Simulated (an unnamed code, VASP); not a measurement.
# Two plane-wave programs on W

File INCAR:

```
SYSTEM = W
  PREC = Accurate
  ENCUT = 520
  EDIFF = 1E-6
  ISMEAR = 0
  SIGMA = 0.15
  LREAL = .FALSE.
  LASPH = .TRUE.
  NELM = 80
  ALGO = Fast
  ISIF = 2
  LWAVE = .FALSE.
  LCHARG = .FALSE.
  GGA = PS
  NBANDS = 21
```

The input KPOINTS:

```
Automatic mesh
0
G
  10 10 10
  0 0 0
```

File POSCAR:

```
W
1.0
    0.0000000000     -3.1543602775      0.0000000000
   -3.1543602775      0.0000000000      0.0000000000
    0.0000000000      0.0000000000     -3.1543602775
W
2
Direct
    0.4694807601      0.6331308543      0.5220939272
    0.0305192399     -0.1331308543     -0.0220939272
```

Input for the unnamed code:

```yaml
crystal:
  lattice:
    - [0.0, -3.1543602775, 0.0]
    - [-3.1543602775, 0.0, 0.0]
    - [0.0, 0.0, -3.1543602775]
  atoms:
    - { symbol: W, position: [0.4694807601, 0.6331308543, 0.5220939272] }
    - { symbol: W, position: [0.0305192399, -0.1331308543, -0.0220939272] }
basis:
  ecutwfc: 420
kpoints:
  mp_grid: { grid: [10, 10, 10] }
hamiltonian:
  xc: pbesol
scf:
  occupations: { method: gaussian, width: 0.15 }
output:
  forces: true
  stress: true
  eigenvalues: true
  write_density: true
  write_potential: true
  elf: true
  volumetric_format: npy
```

Change from the starting cell: all atoms moved at random, sigma 0.4 Å a component.

Alike in both runs: task single point; functional PBEsol; k mesh 10 × 10 × 10; occupations gaussian, width 0.15 eV; no spin polarisation.

```csv
,VASP,unnamed code
version,VASP 6.6.1,unnamed code
potentials or method,"VASP PAW PBE potentials, release 64 (W_sv)","scalar-relativistic, plane waves, PAW"
plane-wave cutoff (eV),520,420
valence electrons in the cell,28,28
```

|  | VASP | unnamed code | unnamed code less VASP |
| --- | --- | --- | --- |
| gap on the k mesh at the Fermi level (eV) | none | none | - |
| rms of the force components (eV/Å) | 6.810 | 6.398 | -0.4120 |

VASP's potentials were made for PBE, not for PBEsol. Atom by atom the forces differ by 0.422 eV/Å (rms over components). A gap of «none» marks a metal or a gap that the smearing closes. The functional is the same, so the differences come from potentials, cutoffs and numerics.

Neither program's run includes spin-orbit coupling.

Cost of the runs:

|  | unnamed code | VASP |
| --- | --- | --- |
| wall time | 17 s | not given |
| run on | 1 thread | 1 core |
| processor | Arm Neoverse V2 | Intel Xeon Platinum 8259CL (Skylake/Cascade Lake) |
| launch command | `dft run input.yaml --threads 1 --pin off --max-ram 2560MiB --backend cpu --events-out ev --progress --plain --runs-dir out` | `mpirun -np 1 vasp_std > vasp.out` |

Each time is that of a single run on a host shared with other jobs, which can slow it. A time includes anything else that the run computed. The unnamed code was a development build. These times show the scale of the cost.
